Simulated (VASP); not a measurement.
**Sn3C5: single point with PBE**

Crystal: Sn3C5.

```
Sn C
1.0
     5.55745    0.00000    0.00000
    -2.77873    4.81289    0.00000
     0.00000    0.00000    4.43021
Sn C
3 5
Cartesian
  2.7787 0.0000 0.0000
  -1.3894 2.4064 0.0000
  1.3894 2.4064 0.0000
  0.0000 0.0000 2.2151
  2.7787 0.0000 2.2151
  -1.3894 2.4064 2.2151
  1.3894 2.4064 2.2151
  0.0000 0.0000 0.0000
```

The cell was generated, and may not be a known phase.

```json
{
 "Program": "VASP 6.6.1",
 "Task": "single point",
 "Functional": "PBE",
 "Potentials or basis": "VASP PAW PBE potentials, release 64 (Sn_d, C)",
 "Cutoff": "600 eV",
 "k mesh": "4 × 4 × 3",
 "Occupations": "gaussian, width 0.2 eV",
 "Spin": "no spin polarisation",
 "Dipole correction": "no",
 "Further INCAR settings": "ALGO = Normal; EDIFF = 1e-06; NBANDS = 41"
}
```

| Quantity | Value |
| --- | --- |
| Pressure | 0.1 GPa |
| Band gap on the k mesh | zero (bands 31 and 32 overlap by 1.69 eV) |

Stress tensor (GPa, compression positive):
```
 0.16  0.00  0.00
 0.00  0.16  0.00
 0.00  0.00 -0.07
```

Levels at points of the mesh, in eV from the Fermi level:
```
           k point  band 28  band 29  band 30  band 31  band 32  band 33  band 34  band 35
(0.00, 0.00, 0.00)    -2.62    -1.01    -1.01    -0.92    -0.86    -0.86     1.47     1.47
(0.50, 0.00, 0.00)    -2.72    -1.34    -1.23    -0.89    -0.38    -0.30     1.47     1.51
```

Run time: 66 s on 1 thread of Intel(R) Xeon(R) Processor (Emerald Rapids), on a shared host, peak memory 0.28 GiB.

Caveat: the k points lie up to 0.47 Å⁻¹ apart, too coarse for converged energies and pressures of a metal; spin-orbit coupling is left out, which moves the levels of the heavy elements.
